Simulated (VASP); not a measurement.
# Be (P6_3/mmc) in VASP: further runs

The runs below take Be through relaxation of cell and atoms, single point, with PBE.

Everything below comes from runs of VASP 6.6.1. Logs are shortened: lines on timing, memory, paths and dates and some standing lists are left out, and cuts for length are marked.

### 1 The cell of the first run

Symmetry: P6_3/mmc, No. 194, hexagonal system. Conventional cell: a = 2.250 Å, b = 2.250 Å, c = 3.674 Å, α = 90.00°, β = 90.00°, γ = 120.00°. Be (site symmetry -6m2) has 12 Be at 2.25 Å within 3.0 Å.

### 2 Relaxation of cell and atoms, PBE

INCAR

```
SYSTEM = Be
ALGO = Normal
EDIFF = 1E-7
EDIFFG = -0.02
ENCUT = 600
GGA = PE
GGA_COMPAT = .False.
IBRION = 2
ISIF = 3
ISMEAR = -1
LASPH = .True.
LCHARG = .False.
LREAL = .False.
LWAVE = .False.
NELM = 120
NELMIN = 4
NSW = 50
PREC = Accurate
SIGMA = 0.05
```

KPOINTS

```
k-points
0
Gamma
  21 21 11
  0 0 0
```

POSCAR

```
Be
1.0
    2.2500000000      0.0000000000      0.0000000000
   -1.1250000000      1.9485571585      0.0000000000
    0.0000000000      0.0000000000      3.6742500000
Be
2
Direct
    0.3333333333      0.6666666667      0.2500000000
    0.6666666667      0.3333333333      0.7500000000
```

Potentials or basis: VASP PAW PBE potentials, release 64 (Be).

Command:

```console
cat potpaw_PBE.64/Be/POTCAR > POTCAR
mpirun -np 1 vasp_std > vasp.out
```

OUTCAR:

```text
SYSTEM = Be
   EDIFF = 1E-7
   EDIFFG = -0.02
   ENCUT = 600
   GGA = PE
   IBRION = 2
   ISIF = 3
   ISMEAR = -1
   LASPH = .True.
   LREAL = .False.
   NELM = 120
   NELMIN = 4
   NSW = 50
   PREC = Accurate

 ion  position               nearest neighbor table
   1  0.333  0.667  0.250-   2 2.25   2 2.25   2 2.25   2 2.25   2 2.25   2 2.25
   2  0.667  0.333  0.750-   1 2.25   1 2.25   1 2.25   1 2.25   1 2.25   1 2.25

  LATTYP: Found a hexagonal cell.
 ALAT       =     2.2500000000
 C/A-ratio  =     1.6330000000

  Lattice vectors:

 A1 = (   2.2500000000,   0.0000000000,   0.0000000000)
 A2 = (  -1.1250000000,   1.9485571585,   0.0000000000)
 A3 = (   0.0000000000,   0.0000000000,   3.6742500000)

Analysis of symmetry for initial positions (statically):
=====================================================================
 Subroutine PRICEL returns:
 Original cell was already a primitive cell.

 Routine SETGRP: Setting up the symmetry group for a
 hexagonal supercell.

 Subroutine GETGRP returns: Found 24 space group operations
 (whereof 12 operations were pure point group operations)
 out of a pool of 24 trial point group operations.

The static configuration has the point symmetry D_3d.
 The point group associated with its full space group is D_6h.

Analysis of symmetry for dynamics (positions and initial velocities):
=====================================================================
 Subroutine PRICEL returns:
 Original cell was already a primitive cell.

 Routine SETGRP: Setting up the symmetry group for a
 hexagonal supercell.

 Subroutine GETGRP returns: Found 24 space group operations
 (whereof 12 operations were pure point group operations)
 out of a pool of 24 trial point group operations.

The dynamic configuration has the point symmetry D_3d.
 The point group associated with its full space group is D_6h.

 Subroutine INISYM returns: Found 24 space group operations
 (whereof 12 operations are pure point group operations),
 and found     1 'primitive' translations

----------------------------------------------------------------------------------------

                                     Primitive cell

  volume of cell :      16.1088

  direct lattice vectors                    reciprocal lattice vectors
     2.250000000  0.000000000  0.000000000     0.444444444  0.256600120  0.000000000
    -1.125000000  1.948557159  0.000000000     0.000000000  0.513200239  0.000000000
     0.000000000  0.000000000  3.674250000     0.000000000  0.000000000  0.272164387

  length of vectors
     2.250000000  2.250000000  3.674250000     0.513200239  0.513200239  0.272164387

  position of ions in fractional coordinates (direct lattice)
     0.333333333  0.666666667  0.250000000
     0.666666667  0.333333333  0.750000000

  ion indices of the primitive-cell ions
   primitive index   ion index
                 1           1
                 2           2

----------------------------------------------------------------------------------------

 KPOINTS: k-points

Automatic generation of k-mesh.
 Grid dimensions read from file:
 generate k-points for:   21   21   11

 Generating k-lattice:

  Cartesian coordinates                     Fractional coordinates (reciprocal lattice)
     0.021164021  0.012219053  0.000000000     0.047619048  0.000000000  0.000000000
     0.000000000  0.024438107  0.000000000     0.000000000  0.047619048  0.000000000
     0.000000000  0.000000000  0.024742217     0.000000000  0.000000000  0.090909091

  Length of vectors
     0.024438107  0.024438107  0.024742217

  Shift w.r.t. Gamma in fractional coordinates (k-lattice)
     0.000000000  0.000000000  0.000000000

 Subroutine IBZKPT returns following result:
 ===========================================

 Found    288 irreducible k-points:

 Following reciprocal coordinates:
            Coordinates               Weight
  0.000000  0.000000  0.000000      1.000000
  0.047619 -0.000000  0.000000      6.000000
  0.095238 -0.000000  0.000000      6.000000
  0.142857  0.000000  0.000000      6.000000
  0.190476 -0.000000  0.000000      6.000000
  0.238095 -0.000000  0.000000      6.000000
[... 16 lines left out ...]
  0.142857  0.095238  0.000000     12.000000
  0.190476  0.095238  0.000000     12.000000
 [... further k-points ...]
   k-points           NKPTS =    288   k-points in BZ     NKDIM =    288   number of bands    NBANDS=      6
   number of dos      NEDOS =    301   number of ions     NIONS =      2
   total plane-waves  NPLWV =   9720
   dimension x,y,z NGX =    18 NGY =   18 NGZ =   30
   dimension x,y,z NGXF=    36 NGYF=   36 NGZF=   60
   ions per type =               2
   NGX,Y,Z   is equivalent  to a cutoff of  13.30, 13.30, 13.57 a.u.
   NGXF,Y,Z  is equivalent  to a cutoff of  26.60, 26.60, 27.15 a.u.
 SYSTEM =  Be
   PREC   = accura    normal or accurate (medium, high low for compatibility)
   ISTART =      0    job   : 0-new  1-cont  2-samecut
   ICHARG =      2    charge: 1-file 2-atom 10-const
   ISPIN  =      1    spin polarized calculation?
   LNONCOLLINEAR =      F non collinear calculations
   LSORBIT =      F    spin-orbit coupling
   LASPH  =      T    aspherical Exc in radial PAW
   ENCUT  =  600.0 eV  44.10 Ry    6.64 a.u.   4.49  4.49  7.34*2*pi/ulx,y,z
   NELM   =    120;   NELMIN=  4; NELMDL= -5     # of ELM steps
   EDIFF  = 0.1E-06   stopping-criterion for ELM
   LREAL  =      F    real-space projection
   EDIFFG = -.2E-01   stopping-criterion for IOM
   NSW    =     50    number of steps for IOM
   IBRION =      2    ionic relax: 0-MD 1-quasi-New 2-CG
   NFREE  =      1    steps in history (QN), initial steepest desc. (CG)
   ISIF   =      3    stress and relaxation
   ISYM   =      2    0-nonsym 1-usesym 2-fastsym
   POTIM  = 0.5000    time-step for ionic-motion
   TEBEG  =    0.0;   TEEND  =   0.0 temperature during run
   PSTRESS=    0.0 pullay stress
   NELECT =       4.0000    total number of electrons
   NUPDOWN=      -1.0000    fix difference up-down
   EMIN   =  10.00;   EMAX   =-10.00  energy-range for DOS
   EFERMI =   0.00;   METHOD = LEGACY
   ISMEAR =    -1;   SIGMA  =   0.05  broadening in eV -4-tet -1-fermi 0-gaus
   EFERMI_NEDOS =   21; number of points for ismear=-14 and -15
   IALGO  =     38    algorithm
   IMIX   =      4    mixing-type and parameters
     AMIX     =   0.40;   BMIX     =  1.00
     AMIX_MAG =   1.60;   BMIX_MAG =  1.00
  volume/ion in A,a.u.               =       8.05        54.35
  Fermi-wavevector in a.u.,A,eV,Ry     =   1.028979  1.944489 14.405831  1.058799
  Thomas-Fermi vector in A             =   2.163004
   LORBIT       =      0    0 simple, 1 ext, 2 COOP (PROOUT), +10 PAW based schemes
   GGA     = PE    functional components
   LHFCALC =     F    Hartree Fock is set to
   AEXX    =    0.0000 exact exchange contribution
   IVDW    =     0    specifies the selected vdW correction
   LEPSILON=     F    determine dielectric tensor
   LRPA    =     F    only Hartree local field effects (RPA)
 conjugate gradient relaxation of ions
 non-spin polarized calculation
  energy-cutoff  :      600.00
  volume of cell :       16.11
 maximum number of plane-waves:       557
 NGX is ok and might be reduce to    18

--------------------------------------- Ionic step        1  -------------------------------------------

 number of electron       4.0000000 magnetization

 Free energy of the ion-electron system (eV)
  ---------------------------------------------------
  ext. energy  EPLUGINS =         0.00000000
  ---------------------------------------------------
  free energy    TOTEN  =        -7.51417457 eV

  energy without entropy =       -7.51233456  energy(sigma->0) =       -7.51325456

------------------------ aborting loop because EDIFF is reached ----------------------------------------

  FORCE on cell =-STRESS in cart. coord.  units (eV):
  Direction    XX          YY          ZZ          XY          YZ          ZX
  --------------------------------------------------------------------------------------
  -------------------------------------------------------------------------------------
  Total        0.1785491      0.1785491     -1.0432674      0.0000000      0.0000000     -0.0000000
  in kB       17.7584008     17.7584008   -103.7628387      0.0000000      0.0000000     -0.0000000
  external PRESSURE =     -22.7486790 kB  Pullay stress =       0.0000000 kB
[... 57 lines left out ...]
  energy  without entropy=       -7.5283211458  energy(sigma->0) =       -7.52938941

--------------------------------------- Ionic step        3  -------------------------------------------

 number of electron       4.0000000 magnetization

 Free energy of the ion-electron system (eV)
  ---------------------------------------------------
  ext. energy  EPLUGINS =         0.00000000
  ---------------------------------------------------
  free energy    TOTEN  =        -7.53079129 eV

  energy without entropy =       -7.52862411  energy(sigma->0) =       -7.52970770

 E-fermi :   7.0810     XC(G=0): -10.6088

 val. band max:        7.0780333030   @ k =   0.3333   0.0476   0.0000
 cond. band min:       7.0885680542   @ k =   0.3333   0.2857   0.0909
 fundamental gap:      0.0105347512
 Fermi energy:         7.0810452286

 k-point     1 :       0.0000    0.0000    0.0000
  band No.  band energies     occupation
      1      -4.3238      2.00000
      2       2.5698      2.00000
      3       8.1135      0.00000
      4      23.0818      0.00000
      5      23.0818      0.00000
      6      25.9197      0.00000

 k-point     2 :       0.0476   -0.0000    0.0000
  band No.  band energies     occupation
      1      -4.2585      2.00000
      2       2.6554      2.00000
      3       8.1333      0.00000
      4      22.5272      0.00000
      5      22.6546      0.00000
      6      25.9262      0.00000
[... 190 lines left out ...]
 k-point    24 :       0.1905    0.0952    0.0000
  band No.  band energies     occupation
      1      -2.4907      2.00000
      2       4.9543      2.00000
      3       8.4316      0.00000
      4      15.2721      0.00000
      5      17.5597      0.00000
      6      23.3317      0.00000

 [... further k-points ...]
[... 5 lines left out ...]
  --------------------------------------------------------------------------------------
  -------------------------------------------------------------------------------------
  Total        0.0386294      0.0386294      0.0042950     -0.0000000      0.0000000      0.0000000
  in kB        3.9178390      3.9178390      0.4356023     -0.0000000      0.0000000      0.0000000
  external PRESSURE =       2.7570935 kB  Pullay stress =       0.0000000 kB
[... 17 lines left out ...]
  FREE ENERGIE OF THE ION-ELECTRON SYSTEM (eV)
  ---------------------------------------------------
  free  energy   TOTEN  =        -7.5307912944 eV

  energy  without entropy=       -7.5286241087  energy(sigma->0) =       -7.52970770

 reached required accuracy - stopping structural energy minimisation
```

Wall time 62 s (1 thread of Intel Xeon 8481C, shared host); peak memory 0.15 GiB.

Results:

- Free energy: -7.5308 eV
- Relaxed volume: 7.90 Å³/atom
- Relaxed cell: a = 2.261 Å, b = 2.261 Å, c = 3.568 Å, α = 90.00°, β = 90.00°, γ = 120.00°
- Space group after relaxing (to 0.1 Å): P6_3/mmc (No. 194)
- Energy gained by relaxing: 8.3 meV/atom
- Ionic steps: 3
- Pressure after relaxing: 0.3 GPa
- Band gap on the k mesh: zero (bands 2 and 3 overlap by 2.06 eV)

Step by step:
| step | energy change (eV) | largest force (eV/Å) | pressure (GPa) | volume (Å³) |
| --- | --- | --- | --- | --- |
| 1 | 0.0000 | 0.0000 | -2.27 | 16.11 |
| 2 | -0.0163 | 0.0000 | -0.10 | 15.84 |
| 3 | -0.0166 | 0.0000 | 0.28 | 15.80 |

Final structure:
```cif
data_structure
_symmetry_space_group_name_H-M 'P 1'
_symmetry_Int_Tables_number 1
_cell_length_a 2.2612
_cell_length_b 2.2612
_cell_length_c 3.5677
_cell_angle_alpha 90.000
_cell_angle_beta 90.000
_cell_angle_gamma 120.000
_cell_volume 15.80
loop_
_atom_site_label
_atom_site_type_symbol
_atom_site_fract_x
_atom_site_fract_y
_atom_site_fract_z
_atom_site_occupancy
Be1 Be 0.33333 0.66667 0.25000 1
Be2 Be 0.66667 0.33333 0.75000 1
```

### 3 Single point, PBE

This run uses another cell than the first one, of 7.91 Å³/atom.

INCAR

```
SYSTEM = Be
ALGO = Normal
EDIFF = 1E-6
ENCUT = 600
GGA = PE
GGA_COMPAT = .FALSE.
ISIF = 2
ISMEAR = -1
LASPH = .TRUE.
LCHARG = .TRUE.
LELF = .TRUE.
LREAL = .FALSE.
LVHAR = .TRUE.
LWAVE = .FALSE.
NBANDS = 9
NELM = 120
PREC = Accurate
SIGMA = 0.05
```

KPOINTS

```
k-points
0
G
  21 21 11
  0 0 0
```

POSCAR

```
Be
1.0
    2.2627660569      0.0000000000      0.0000000000
   -1.1313830284      1.9596128881      0.0000000000
    0.0000000000      0.0000000000      3.5662645959
Be
2
Direct
    0.3333333333      0.6666666667      0.2500000000
    0.6666666667      0.3333333333      0.7500000000
```

Potentials or basis: VASP PAW PBE potentials, release 64 (Be).

Command:

```console
cat potpaw_PBE.64/Be/POTCAR > POTCAR
mpirun -np 1 vasp_std > vasp.out
```

Run time: 16 s. Hardware: 1 thread of Intel Xeon 8481C, shared host; peak memory 0.15 GiB.

Results (log left out):

```
Free energy            : -7.5308 eV
Pressure               : 0.2 GPa
Band gap on the k mesh : zero (bands 2 and 3 overlap by 2.06 eV)
```

Levels at points of the mesh, in eV from the Fermi level:
```
           k point  band 1  band 2  band 3  band 4  band 5  band 6
(0.00, 0.00, 0.00)  -11.39   -4.49    1.05   15.97   15.97   18.81
```

The gap in the log of VASP goes by the Fermi energy; the results here count the filled bands.